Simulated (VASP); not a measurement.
# KMgF3 (Pm-3m) in VASP: a series of runs

The runs below take KMgF3 through elastic constants, with PBEsol.

Everything below comes from runs of VASP 6.6.1. Logs are shortened: lines on timing, memory, paths and dates and some standing lists are left out, and cuts for length are marked.

**1. The cell of the first run**

It takes space group Pm-3m (No. 221, cubic). The conventional cell has a = 3.703 Å, b = 3.703 Å, c = 3.703 Å, α = 90.00°, β = 90.00°, γ = 90.00°. Within 3.5 Å of K (site symmetry m-3m) lie 12 F at 2.62 Å and 8 Mg at 3.21 Å. Mg (site symmetry m-3m) has 6 F at 1.85 Å within 2.5 Å. Within 2.5 Å of F (site symmetry 4/mmm) lie 2 Mg at 1.85 Å.

**2. Elastic constants, PBEsol**

Contents of INCAR:

```
  PREC = Accurate
  ENCUT = 600
  EDIFF = 1E-8
  ISMEAR = 0
  SIGMA = 0.01
  LREAL = F
  LASPH = T
  NELM = 60
  ALGO = Normal
  ISIF = 3
  LWAVE = F
  LCHARG = T
  GGA = PS
  IBRION = 6
  NFREE = 2
  POTIM = 0.015
  NSW = 1
```

Contents of KPOINTS:

```
Automatic mesh
0
Gamma
  6 6 6
```

Contents of POSCAR:

```
KMgF3
1.0
    3.7032807874      0.0000000000      0.0000000000
    0.0000000000      3.7032807874      0.0000000000
    0.0000000000      0.0000000000      3.7032807874
K Mg F
1 1 3
Direct
    0.5000000000      0.5000000000      0.5000000000
    0.0000000000      0.0000000000      0.0000000000
    0.5000000000      0.0000000000      0.0000000000
    0.0000000000      0.5000000000      0.0000000000
    0.0000000000      0.0000000000      0.5000000000
```

Potentials or basis: VASP PAW PBE potentials, release 64 (K_sv, Mg, F).

Run with:

```
$ cat potpaw_PBE.64/K_sv/POTCAR potpaw_PBE.64/Mg/POTCAR potpaw_PBE.64/F/POTCAR > POTCAR
$ mpirun -np 1 vasp_std > vasp.out
```

OUTCAR:

```text
PREC = Accurate
   ENCUT = 600
   EDIFF = 1E-8
   ISMEAR = 0
   LREAL = F
   LASPH = T
   NELM = 60
   ISIF = 3
   GGA = PS
   IBRION = 6
   NFREE = 2
   POTIM = 0.015
   NSW = 1

 ion  position               nearest neighbor table
   1  0.500  0.500  0.500-   3 2.62   4 2.62   5 2.62   3 2.62   4 2.62   3 2.62   5 2.62   3 2.62
                             4 2.62   5 2.62   4 2.62   5 2.62   2 3.21   2 3.21   2 3.21   2 3.21
   2  0.000  0.000  0.000-   3 1.85   4 1.85   5 1.85   5 1.85   4 1.85   3 1.85   1 3.21   1 3.21
                             1 3.21   1 3.21   1 3.21   1 3.21   1 3.21   1 3.21
   3  0.500  0.000  0.000-   2 1.85   2 1.85   1 2.62   1 2.62   1 2.62   1 2.62
   4  0.000  0.500  0.000-   2 1.85   2 1.85   1 2.62   1 2.62   1 2.62   1 2.62
   5  0.000  0.000  0.500-   2 1.85   2 1.85   1 2.62   1 2.62   1 2.62   1 2.62

  LATTYP: Found a simple cubic cell.
 ALAT       =     3.7032807874

  Lattice vectors:

 A1 = (   3.7032807874,   0.0000000000,   0.0000000000)
 A2 = (   0.0000000000,   3.7032807874,   0.0000000000)
 A3 = (   0.0000000000,   0.0000000000,   3.7032807874)

Analysis of symmetry for initial positions (statically):
=====================================================================
 Subroutine PRICEL returns:
 Original cell was already a primitive cell.

 Routine SETGRP: Setting up the symmetry group for a
 simple cubic supercell.

 Subroutine GETGRP returns: Found 48 space group operations
 (whereof 48 operations were pure point group operations)
 out of a pool of 48 trial point group operations.

The static configuration has the point symmetry O_h .

Analysis of symmetry for dynamics (positions and initial velocities):
=====================================================================
 Subroutine PRICEL returns:
 Original cell was already a primitive cell.

 Routine SETGRP: Setting up the symmetry group for a
 simple cubic supercell.
[... 925 lines left out ...]

  FORCE on cell =-STRESS in cart. coord.  units (eV):
  Direction    XX          YY          ZZ          XY          YZ          ZX
  --------------------------------------------------------------------------------------
  -------------------------------------------------------------------------------------
  Total        8.5527627      8.5548509      8.5553724      0.0000000      0.0000000      0.0000000
  in kB      269.8094011    269.8752784    269.8917273      0.0000000      0.0000000      0.0000000
  external PRESSURE =     269.8588023 kB  Pullay stress =       0.0000000 kB
[... 20 lines left out ...]
  FREE ENERGIE OF THE ION-ELECTRON SYSTEM (eV)
  ---------------------------------------------------
  free  energy   TOTEN  =       -24.3810803351 eV

  energy  without entropy=      -24.3810803351  energy(sigma->0) =      -24.38108034

 INTERNAL STRAIN TENSORS FROM STRAINED CELLS
 ============================================

 INTERNAL STRAIN TENSOR FOR ION    1 for displacements in x,y,z  (eV/Angst):
          X           Y           Z          XY          YZ          ZX
  --------------------------------------------------------------------------------
  x     0.00000     0.00000     0.00000     0.00000     0.00000    -0.00000
  y     0.00000     0.00000     0.00000    -0.00000     0.00000     0.00000
  z     0.00000     0.00000     0.00000     0.00000     0.00000     0.00000

 INTERNAL STRAIN TENSORS FROM DISPLACED ATOMS
 ============================================

 INTERNAL STRAIN TENSOR FOR ION    1 for displacements in x,y,z  (eV/Angst):
          X           Y           Z          XY          YZ          ZX
  --------------------------------------------------------------------------------
  x     0.00000     0.00000     0.00000     0.00000     0.00000     0.00000
  y     0.00000     0.00000     0.00000     0.00000     0.00000     0.00000
  z     0.00000     0.00000     0.00000     0.00000     0.00000     0.00000

 INTERNAL STRAIN TENSOR FOR ION    5 for displacements in x,y,z  (eV/Angst):
          X           Y           Z          XY          YZ          ZX
  --------------------------------------------------------------------------------
  x     0.00000     0.00000     0.00000     0.00000     0.00000     0.00000
  y     0.00000     0.00000     0.00000     0.00000     0.00000     0.00000
  z     0.00000     0.00000     0.00000     0.00000     0.00000     0.00000

 Eigenvectors and eigenvalues of the dynamical matrix
 ----------------------------------------------------

   1 f  =   22.289615 THz   140.049783 2PiTHz  743.501532 cm-1    92.182400 meV
             X         Y         Z           dx          dy          dz
      1.851640  1.851640  1.851640    -0.018808    0.000837   -0.000000
      0.000000  0.000000  0.000000     0.596684   -0.026558   -0.000000
      1.851640  0.000000  0.000000    -0.794296   -0.003260   -0.000000
      0.000000  1.851640  0.000000     0.073248    0.035354    0.000000
      0.000000  0.000000  1.851640     0.073248   -0.003260   -0.000000
[... 105 lines left out ...]
  15 f/i=    0.004791 THz     0.030104 2PiTHz    0.159816 cm-1     0.019815 meV
             X         Y         Z           dx          dy          dz
      1.851640  1.851640  1.851640    -0.502572   -0.269066   -0.001056
      0.000000  0.000000  0.000000    -0.396258   -0.212148   -0.000833
      1.851640  0.000000  0.000000    -0.350313   -0.187346   -0.000735
      0.000000  1.851640  0.000000    -0.349932   -0.187550   -0.000735
      0.000000  0.000000  1.851640    -0.349932   -0.187346   -0.000736

--------------------------------------------------------------------------------------------------------

 ELASTIC MODULI CONTR FROM IONIC RELAXATION (kBar)
 Direction    XX          YY          ZZ          XY          YZ          ZX
 --------------------------------------------------------------------------------
 XX           0.0000      0.0000      0.0000      0.0000      0.0000      0.0000
 YY           0.0000      0.0000      0.0000      0.0000      0.0000      0.0000
 ZZ           0.0000      0.0000      0.0000      0.0000      0.0000      0.0000
 XY           0.0000      0.0000      0.0000      0.0000      0.0000      0.0000
 YZ           0.0000      0.0000      0.0000      0.0000      0.0000      0.0000
 ZX           0.0000      0.0000      0.0000      0.0000      0.0000      0.0000
 --------------------------------------------------------------------------------

 TOTAL ELASTIC MODULI (kBar)
 Direction    XX          YY          ZZ          XY          YZ          ZX
 --------------------------------------------------------------------------------
 XX        3252.0706    741.6739    741.6739     -0.0000      0.0000      0.0000
 YY         741.6739   3252.0706    741.6739     -0.0000     -0.0000      0.0000
 ZZ         741.6739    741.6739   3252.0706      0.0000      0.0000      0.0000
 XY          -0.0000     -0.0000      0.0000    701.4037      0.0000      0.0000
 YZ           0.0000     -0.0000      0.0000      0.0000    701.4037      0.0000
 ZX           0.0000      0.0000      0.0000      0.0000      0.0000    701.4037
 --------------------------------------------------------------------------------
```

Run time: 9.3 min. Hardware: 1 thread of Intel Xeon 6975P-C (Granite Rapids), shared host; peak memory 0.34 GiB.

Results:

| Property | Result |
| --- | --- |
| Elastic constants C11, C12, C44 | 352, 101, 70 GPa |
| Voigt bulk modulus | 185 GPa |
| Highest phonon frequency at Γ, LO-TO splitting left out | 744 cm⁻¹ |

Phonon frequencies in cm⁻¹ (negative: imaginary):
```csv
q point,frequencies
"(0.000, 0.000, 0.000)",0 0 0 228 228 228 234 234 234 302 302 302 744 744 744
```

Elastic tensor in Voigt notation (GPa, in the Cartesian axes of the cell as first typed):
```
352 101 101   0   0   0
101 352 101   0   0   0
101 101 352   0   0   0
  0   0   0  70   0   0
  0   0   0   0  70   0
  0   0   0   0   0  70
```

Clamped-ion elastic tensor (GPa):
```
352 101 101   0   0   0
101 352 101   0   0   0
101 101 352   0   0   0
  0   0   0  70   0   0
  0   0   0   0  70   0
  0   0   0   0   0  70
```

On the elastic constants: the cell is under a pressure of 27.0 GPa, the mean of the first three numbers on the first "in kB" line of OUTCAR. That line isn't among those quoted here. With IBRION = 6, VASP's tables follow a convention in which the nine constants of the upper-left block (C11, C12, …, C33) lack the cell's pressure, while stability, moduli and sound speeds follow from the slopes of stress against strain, which include it. So 27.0 GPa was added to those nine, and the others, such as C44, are unchanged. That makes C11 352 GPa in place of 325, and the Voigt bulk modulus 185 GPa in place of 158. The table in the OUTCAR excerpt is as VASP printed it.

Caveat: the cell is under stress, which shifts elastic constants; the PAW data sets were made with another functional, which shifts forces and pressure a little.

**3. Elastic constants, PBEsol**

This run uses another cell than the first one, of 11.44 Å³/atom.

Contents of INCAR:

```
SYSTEM = KMgF3
ALGO     = Normal         ! electronic algorithm
EDIFF    = 1E-8           ! SCF threshold, eV
ENCUT    = 600            ! plane-wave cutoff, eV
GGA      = PS             ! functional
IBRION   = 6              ! ionic algorithm
ISIF     = 3              ! what is computed and relaxed
ISMEAR   = 0              ! smearing method
LASPH    = .True.         ! aspherical terms in the spheres
LCHARG   = .False.        ! write CHGCAR
LREAL    = .False.        ! projectors in reciprocal space
LWAVE    = .False.        ! write WAVECAR
NELM     = 80             ! most SCF steps
NFREE    = 2            
NSW      = 1              ! ionic steps
POTIM    = 0.015          ! step
PREC     = Accurate       ! precision mode
SIGMA    = 0.01           ! smearing width, eV
```

Contents of KPOINTS:

```
k-points
0
Gamma
  6 6 6
  0 0 0
```

Changes to POSCAR since step 2:

```diff
@@ -2,5 +2,5 @@
 1.0
-    3.7032807874      0.0000000000      0.0000000000
-    0.0000000000      3.7032807874      0.0000000000
-    0.0000000000      0.0000000000      3.7032807874
+    3.8533720875      0.0000000000      0.0000000000
+    0.0000000000      3.8533720875      0.0000000000
+    0.0000000000      0.0000000000      3.8533720875
 K Mg F
```

Potentials or basis: VASP PAW PBE potentials, release 64 (K_sv, Mg, F).

Run with:

```
$ cat potpaw_PBE.64/K_sv/POTCAR potpaw_PBE.64/Mg/POTCAR potpaw_PBE.64/F/POTCAR > POTCAR
$ mpirun -np 1 vasp_std > vasp.out
```

Wall time 6.7 min (1 thread of Intel Xeon 6975P-C (Granite Rapids), shared host); peak memory 0.34 GiB.

Results (log left out):

```yaml
Elastic_constants_C11_C12_C44: 218, 62, 55 GPa
Voigt_bulk_modulus: 114 GPa
Highest_phonon_frequency_at_Γ_LO-TO_splitting_left_out: 588 cm⁻¹
```

Phonon frequencies in cm⁻¹ (negative: imaginary):
| q point | frequencies |
| --- | --- |
| (0.000, 0.000, 0.000) | -1 -1 -1 188 188 188 200 200 200 290 290 290 588 588 588 |

Elastic tensor in Voigt notation (GPa, in the Cartesian axes of the cell as first typed):
```
218  62  62   0   0   0
 62 218  62   0   0   0
 62  62 218   0   0   0
  0   0   0  55   0   0
  0   0   0   0  55   0
  0   0   0   0   0  55
```

Clamped-ion elastic tensor (GPa):
```
218  62  62   0   0   0
 62 218  62   0   0   0
 62  62 218   0   0   0
  0   0   0  55   0   0
  0   0   0   0  55   0
  0   0   0   0   0  55
```

On the elastic constants: here the cell is under a pressure of 9.3 GPa, so 9.3 GPa was added to the nine constants of the upper-left block (C11, C12, …, C33). That makes C11 218 GPa in place of 208, and the Voigt bulk modulus 114 GPa in place of 105.

Caveat: the cell is under stress, which shifts elastic constants; the PAW data sets were made with another functional, which shifts forces and pressure a little.
